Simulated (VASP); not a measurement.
# SiC (P6_3mc) in VASP: single point with PBE

Aim: the single point of SiC with PBE.

Everything below comes from runs of VASP 6.6.1. Logs are shortened: lines on timing, memory, paths and dates and some standing lists are left out, and cuts for length are marked.

## (1) The cell of the first run

The structure is hexagonal, space group P6_3mc (No. 186). The conventional cell has a = 3.094 Å, b = 3.094 Å, c = 10.129 Å, α = 90.00°, β = 90.00°, γ = 120.00°. Si (site symmetry 3m) has 4 C at 1.90 Å within 2.5 Å. Si (site symmetry 3m) has 4 C at 1.89 to 1.90 Å within 2.5 Å. C (site symmetry 3m) has 4 Si at 1.89 to 1.90 Å within 2.5 Å. C (site symmetry 3m) has 4 Si at 1.90 Å within 2.5 Å.

## (2) Single point, PBE

INCAR

```
  PREC = Accurate
  ENCUT = 600
  EDIFF = 1E-6
  ISMEAR = 0
  SIGMA = 0.01
  LREAL = Auto
  LASPH = True
  NELM = 120
  ALGO = Normal
  ISIF = 2
  LWAVE = False
  LCHARG = False
  GGA = PE
  NBANDS = 86
  GGA_COMPAT = False
```

KPOINTS

```
regular mesh
0
Gamma
  1 1 1
```

POSCAR

```
SiC
1.0
    6.1882622162      0.0000000581      0.0000000000
   -3.0941311584      5.3591922554      0.0000000000
    0.0000000000      0.0000000000     10.1293014705
Si C
16 16
Direct
    0.3333333334      0.1666666666      0.9378448158
    0.1666666666      0.3333333334      0.4378448158
    0.0000000000      0.0000000000      0.6878996805
    0.0000000000      0.0000000000      0.1878996805
    0.3333333334      0.6666666666      0.9378448158
    0.1666666666      0.8333333333      0.4378448158
    0.0000000000      0.5000000000      0.6878996805
    0.0000000000      0.5000000000      0.1878996805
    0.8333333333      0.1666666666      0.9378448158
    0.6666666666      0.3333333334      0.4378448158
    0.5000000000      0.0000000000      0.6878996805
    0.5000000000      0.0000000000      0.1878996805
    0.8333333333      0.6666666666      0.9378448158
    0.6666666666      0.8333333333      0.4378448158
    0.5000000000      0.5000000000      0.6878996805
    0.5000000000      0.5000000000      0.1878996805
    0.3333333334      0.1666666666      0.7498067757
    0.1666666666      0.3333333334      0.2498067757
    0.0000000000      0.0000000000      0.5004477280
    0.0000000000      0.0000000000      0.0004477280
    0.3333333334      0.6666666666      0.7498067757
    0.1666666666      0.8333333333      0.2498067757
    0.0000000000      0.5000000000      0.5004477280
    0.0000000000      0.5000000000      0.0004477280
    0.8333333333      0.1666666666      0.7498067757
    0.6666666666      0.3333333334      0.2498067757
    0.5000000000      0.0000000000      0.5004477280
    0.5000000000      0.0000000000      0.0004477280
    0.8333333333      0.6666666666      0.7498067757
    0.6666666666      0.8333333333      0.2498067757
    0.5000000000      0.5000000000      0.5004477280
    0.5000000000      0.5000000000      0.0004477280
```

Potentials or basis: VASP PAW PBE potentials, release 64 (Si, C).

Run with:

```console
cat potpaw_PBE.64/Si/POTCAR potpaw_PBE.64/C/POTCAR > POTCAR
mpirun -np 1 vasp_gam > vasp.out
```

OUTCAR:

```text
PREC = Accurate
   ENCUT = 600
   EDIFF = 1E-6
   ISMEAR = 0
   LREAL = Auto
   LASPH = True
   NELM = 120
   ISIF = 2
   GGA = PE

 ion  position               nearest neighbor table
   1  0.333  0.167  0.938-  28 1.90  32 1.90  20 1.90  17 1.90   9 3.09  13 3.09   5 3.09   5 3.09
                            13 3.09   9 3.09  11 3.10  15 3.10   3 3.10  12 3.10  16 3.10   4 3.10
   2  0.167  0.333  0.438-  23 1.90  19 1.90  31 1.90  18 1.90   6 3.09  14 3.09  10 3.09  10 3.09
                            14 3.09   6 3.09   8 3.10   4 3.10  16 3.10   7 3.10   3 3.10  15 3.10
   3  0.000  0.000  0.688-  25 1.89  29 1.89  17 1.89  19 1.90   7 3.09   7 3.09  15 3.09  15 3.09
                            11 3.09  11 3.09   9 3.10  13 3.10   1 3.10   6 3.10   2 3.10  14 3.10
   4  0.000  0.000  0.188-  22 1.89  18 1.89  30 1.89  20 1.90   8 3.09   8 3.09  16 3.09  16 3.09
                            12 3.09  12 3.09   6 3.10   2 3.10  14 3.10   9 3.10  13 3.10   1 3.10
   5  0.333  0.667  0.938-  32 1.90  28 1.90  24 1.90  21 1.90  13 3.09   9 3.09   1 3.09   1 3.09
                             9 3.09  13 3.09  15 3.10  11 3.10   7 3.10  16 3.10  12 3.10   8 3.10
   6  0.167  0.833  0.438-  23 1.90  19 1.90  27 1.90  22 1.90   2 3.09  10 3.09  14 3.09  14 3.09
                            10 3.09   2 3.09   8 3.10   4 3.10  12 3.10   7 3.10   3 3.10  11 3.10
   7  0.000  0.500  0.688-  29 1.89  25 1.89  21 1.89  23 1.90   3 3.09   3 3.09  11 3.09  11 3.09
                            15 3.09  15 3.09  13 3.10   9 3.10   5 3.10   2 3.10   6 3.10  10 3.10
   8  0.000  0.500  0.188-  18 1.89  22 1.89  26 1.89  24 1.90   4 3.09   4 3.09  12 3.09  12 3.09
                            16 3.09  16 3.09   2 3.10   6 3.10  10 3.10  13 3.10   9 3.10   5 3.10
   9  0.833  0.167  0.938-  20 1.90  28 1.90  24 1.90  25 1.90   1 3.09   5 3.09  13 3.09  13 3.09
[... 17 lines left out ...]
  19  0.000  0.000  0.500-   6 1.90   2 1.90  14 1.90   3 1.90
  20  0.000  0.000  0.000-   9 1.90  13 1.90   1 1.90   4 1.90
  21  0.333  0.667  0.750-  15 1.89  11 1.89   7 1.89   5 1.90
  22  0.167  0.833  0.250-   8 1.89   4 1.89  12 1.89   6 1.90
[... 8 lines left out ...]
  31  0.500  0.500  0.500-  10 1.90  14 1.90   2 1.90  15 1.90
  32  0.500  0.500  0.000-   5 1.90  13 1.90   1 1.90  16 1.90

  LATTYP: Found a hexagonal cell.
 ALAT       =     6.1882622162
 C/A-ratio  =     1.6368571849

  Lattice vectors:

 A1 = (   6.1882622162,   0.0000000581,   0.0000000000)
 A2 = (  -3.0941311584,   5.3591922554,   0.0000000000)
 A3 = (   0.0000000000,   0.0000000000,  10.1293014705)

Analysis of symmetry for initial positions (statically):
=====================================================================
 Subroutine PRICEL returns following result:

  LATTYP: Found a hexagonal cell.
 ALAT       =     3.0941311081
 C/A-ratio  =     3.2737143698

  Lattice vectors:

 A1 = (   3.0941311081,   0.0000000290,   0.0000000000)
 A2 = (  -1.5470655792,   2.6795961277,   0.0000000000)
 A3 = (   0.0000000000,   0.0000000000,  10.1293014705)

   4 primitive cells build up your supercell.

 Routine SETGRP: Setting up the symmetry group for a
 hexagonal supercell.

 Subroutine GETGRP returns: Found 12 space group operations
 (whereof  6 operations were pure point group operations)
 out of a pool of 24 trial point group operations.

The static configuration has the point symmetry C_3v.
 The point group associated with its full space group is C_6v.

Analysis of symmetry for dynamics (positions and initial velocities):
=====================================================================
 Subroutine PRICEL returns following result:

  LATTYP: Found a hexagonal cell.
 ALAT       =     3.0941311081
 C/A-ratio  =     3.2737143698

  Lattice vectors:

 A1 = (   3.0941311081,   0.0000000290,   0.0000000000)
 A2 = (  -1.5470655792,   2.6795961277,   0.0000000000)
 A3 = (   0.0000000000,   0.0000000000,  10.1293014705)

   4 primitive cells build up your supercell.

 Routine SETGRP: Setting up the symmetry group for a
 hexagonal supercell.

 Subroutine GETGRP returns: Found 12 space group operations
 (whereof  6 operations were pure point group operations)
 out of a pool of 24 trial point group operations.

The dynamic configuration has the point symmetry C_3v.
 The point group associated with its full space group is C_6v.

 Subroutine INISYM returns: Found 12 space group operations
 (whereof  6 operations are pure point group operations),
 and found     4 'primitive' translations

----------------------------------------------------------------------------------------

                                     Primitive cell

  volume of cell :      83.9823

  direct lattice vectors                    reciprocal lattice vectors
     3.094131108  0.000000029  0.000000000     0.323192509  0.186595286  0.000000000
    -1.547065579  2.679596128  0.000000000    -0.000000004  0.373190566  0.000000000
     0.000000000  0.000000000 10.129301470     0.000000000  0.000000000  0.098723491

  length of vectors
     3.094131108  3.094131108 10.129301470     0.373190566  0.373190566  0.098723491

  position of ions in fractional coordinates (direct lattice)
     0.666666667  0.333333333  0.937844816
     0.333333333  0.666666667  0.437844816
     0.000000000  0.000000000  0.687899681
     0.000000000  0.000000000  0.187899681
     0.666666667  0.333333333  0.749806776
     0.333333333  0.666666667  0.249806776
     0.000000000  0.000000000  0.500447728
     0.000000000  0.000000000  0.000447728

  ion indices of the primitive-cell ions
   primitive index   ion index
                 1           1
                 2           2
                 3          11
                 4          12
                 5          17
                 6          18
                 7          27
                 8          28

----------------------------------------------------------------------------------------

 KPOINTS: regular mesh

Automatic generation of k-mesh.
 Grid dimensions read from file:
 generate k-points for:    1    1    1

 Generating k-lattice:

  Cartesian coordinates                     Fractional coordinates (reciprocal lattice)
     0.161596254  0.093297643  0.000000000     1.000000000  0.000000000  0.000000000
    -0.000000002  0.186595283  0.000000000     0.000000000  1.000000000  0.000000000
     0.000000000  0.000000000  0.098723491     0.000000000  0.000000000  1.000000000

  Length of vectors
     0.186595283  0.186595283  0.098723491

  Shift w.r.t. Gamma in fractional coordinates (k-lattice)
     0.000000000  0.000000000  0.000000000

 Subroutine IBZKPT returns following result:
 ===========================================

 Found      1 irreducible k-points:

 Following reciprocal coordinates:
            Coordinates               Weight
  0.000000  0.000000  0.000000      1.000000
   k-points           NKPTS =      1   k-points in BZ     NKDIM =      1   number of bands    NBANDS=     86
   number of dos      NEDOS =    301   number of ions     NIONS =     32
   total plane-waves  NPLWV = 210000
   dimension x,y,z NGX =    50 NGY =   50 NGZ =   84
   dimension x,y,z NGXF=   100 NGYF=  100 NGZF=  168
   ions per type =              16  16
   NGX,Y,Z   is equivalent  to a cutoff of  13.43, 13.43, 13.79 a.u.
   NGXF,Y,Z  is equivalent  to a cutoff of  26.86, 26.86, 27.57 a.u.
 SYSTEM =  unknown system
   PREC   = accura    normal or accurate (medium, high low for compatibility)
   ISTART =      0    job   : 0-new  1-cont  2-samecut
   ICHARG =      2    charge: 1-file 2-atom 10-const
   ISPIN  =      1    spin polarized calculation?
   LNONCOLLINEAR =      F non collinear calculations
   LSORBIT =      F    spin-orbit coupling
   LASPH  =      T    aspherical Exc in radial PAW
   ENCUT  =  600.0 eV  44.10 Ry    6.64 a.u.  12.36 12.36 20.23*2*pi/ulx,y,z
   NELM   =    120;   NELMIN=  2; NELMDL= -5     # of ELM steps
   EDIFF  = 0.1E-05   stopping-criterion for ELM
   LREAL  =      T    real-space projection
   EDIFFG = 0.1E-04   stopping-criterion for IOM
   NSW    =      0    number of steps for IOM
   IBRION =     -1    ionic relax: 0-MD 1-quasi-New 2-CG
   NFREE  =      0    steps in history (QN), initial steepest desc. (CG)
   ISIF   =      2    stress and relaxation
   ISYM   =      2    0-nonsym 1-usesym 2-fastsym
   POTIM  = 0.5000    time-step for ionic-motion
   TEBEG  =    0.0;   TEEND  =   0.0 temperature during run
   PSTRESS=    0.0 pullay stress
   NELECT =     128.0000    total number of electrons
   NUPDOWN=      -1.0000    fix difference up-down
   EMIN   =  10.00;   EMAX   =-10.00  energy-range for DOS
   EFERMI =   0.00;   METHOD = LEGACY
   ISMEAR =     0;   SIGMA  =   0.01  broadening in eV -4-tet -1-fermi 0-gaus
   EFERMI_NEDOS =   21; number of points for ismear=-14 and -15
   IALGO  =     38    algorithm
   IMIX   =      4    mixing-type and parameters
     AMIX     =   0.40;   BMIX     =  1.00
     AMIX_MAG =   1.60;   BMIX_MAG =  1.00
  volume/ion in A,a.u.               =      10.50        70.84
  Fermi-wavevector in a.u.,A,eV,Ry     =   1.186849  2.242820 19.165325  1.408612
  Thomas-Fermi vector in A             =   2.323013
   LORBIT       =      0    0 simple, 1 ext, 2 COOP (PROOUT), +10 PAW based schemes
   GGA     = PE    functional components
   LHFCALC =     F    Hartree Fock is set to
   AEXX    =    0.0000 exact exchange contribution
   IVDW    =     0    specifies the selected vdW correction
   LEPSILON=     F    determine dielectric tensor
   LRPA    =     F    only Hartree local field effects (RPA)
 non-spin polarized calculation
 Gauss-broadening in eV      SIGMA  =   0.01
  energy-cutoff  :      600.00
  volume of cell :      335.93
 maximum number of plane-waves:      5625
 NGX is ok and might be reduce to    50

 number of electron     127.9999999 magnetization

 Free energy of the ion-electron system (eV)
  ---------------------------------------------------
  ext. energy  EPLUGINS =         0.00000000
  ---------------------------------------------------
  free energy    TOTEN  =      -220.71550473 eV

  energy without entropy =     -220.71550473  energy(sigma->0) =     -220.71550473

 E-fermi :   8.3525     XC(G=0): -11.2106

 val. band max:        8.3011033582   @ k =   0.0000   0.0000   0.0000
 cond. band min:      10.3217182222   @ k =   0.0000   0.0000   0.0000
 fundamental gap:      2.0206148640
 Fermi energy:         8.3524781513

 k-point     1 :       0.0000    0.0000    0.0000
  band No.  band energies     occupation
      1      -7.1973      2.00000
      2      -6.0283      2.00000
      3      -5.9855      2.00000
      4      -3.7803      2.00000
      5      -3.7803      2.00000
      6      -3.7803      2.00000
[... 68 lines left out ...]
     75      12.7745      0.00000
     76      12.7745      0.00000
 [bands above 76 left out]

------------------------ aborting loop because EDIFF is reached ----------------------------------------

  FORCE on cell =-STRESS in cart. coord.  units (eV):
  Direction    XX          YY          ZZ          XY          YZ          ZX
  --------------------------------------------------------------------------------------
  -------------------------------------------------------------------------------------
  Total       17.1588473     17.1588473    -13.4985444      0.0000000      0.0000000      0.0000000
  in kB       81.8372726     81.8372726    -64.3798526      0.0000000      0.0000000      0.0000000
  external PRESSURE =      33.0982309 kB  Pullay stress =       0.0000000 kB

 VOLUME and BASIS-vectors are now :
 -----------------------------------------------------------------------------
  energy-cutoff  :      600.00
  volume of cell :      335.93
      direct lattice vectors                 reciprocal lattice vectors
     6.188262216  0.000000058  0.000000000     0.161596254  0.093297643  0.000000000
    -3.094131158  5.359192255  0.000000000    -0.000000002  0.186595283  0.000000000
     0.000000000  0.000000000 10.129301470     0.000000000  0.000000000  0.098723491

 POSITION                                       TOTAL-FORCE (eV/Angst)
 -----------------------------------------------------------------------------------
      1.54707      0.89320      9.49971         0.000000     -0.000000      0.303224
     -0.00000      1.78640      4.43506         0.000000      0.000000      0.303224
      0.00000      0.00000      6.96794         0.000000      0.000000      0.250294
      0.00000      0.00000      1.90329        -0.000000      0.000000      0.250294
     -0.00000      3.57279      9.49971         0.000000     -0.000000      0.303224
     -1.54707      4.46599      4.43506         0.000000      0.000000      0.303224
[... 24 lines left out ...]
      1.54707      2.67960      5.06919         0.000000      0.000000     -0.245798
      1.54707      2.67960      0.00454         0.000000      0.000000     -0.245798
 -----------------------------------------------------------------------------------
    total drift:                                0.000000      0.000000     -0.007760

  FREE ENERGIE OF THE ION-ELECTRON SYSTEM (eV)
  ---------------------------------------------------
  free  energy   TOTEN  =      -220.7155047278 eV

  energy  without entropy=     -220.7155047278  energy(sigma->0) =     -220.71550473
```

Run time: 1.9 min. Hardware: 1 thread of Intel Xeon 8481C, shared host; peak memory 0.43 GiB.

Results:

* Free energy: -220.7155 eV
* Pressure: 3.3 GPa
* Largest force: 0.308 eV/Å
* Band gap on the k mesh: 2.02 eV

Forces in eV/Å, atoms in the order of the input:
```
Si   0.000  0.000  0.303
Si   0.000  0.000  0.303
Si   0.000  0.000  0.250
Si   0.000  0.000  0.250
Si   0.000  0.000  0.303
Si   0.000  0.000  0.303
Si   0.000  0.000  0.250
Si   0.000  0.000  0.250
Si   0.000  0.000  0.303
Si   0.000  0.000  0.303
Si   0.000  0.000  0.250
Si   0.000  0.000  0.250
Si   0.000  0.000  0.303
Si   0.000  0.000  0.303
Si   0.000  0.000  0.250
Si   0.000  0.000  0.250
C    0.000  0.000 -0.308
C    0.000  0.000 -0.308
C    0.000  0.000 -0.246
C    0.000  0.000 -0.246
C    0.000  0.000 -0.308
C    0.000  0.000 -0.308
C    0.000  0.000 -0.246
C    0.000  0.000 -0.246
C    0.000  0.000 -0.308
C    0.000  0.000 -0.308
C    0.000  0.000 -0.246
C    0.000  0.000 -0.246
C    0.000  0.000 -0.308
C    0.000  0.000 -0.308
C    0.000  0.000 -0.246
C    0.000  0.000 -0.246
```

Caveat: the k points lie up to 1.17 Å⁻¹ apart. A k mesh can miss the band edges.
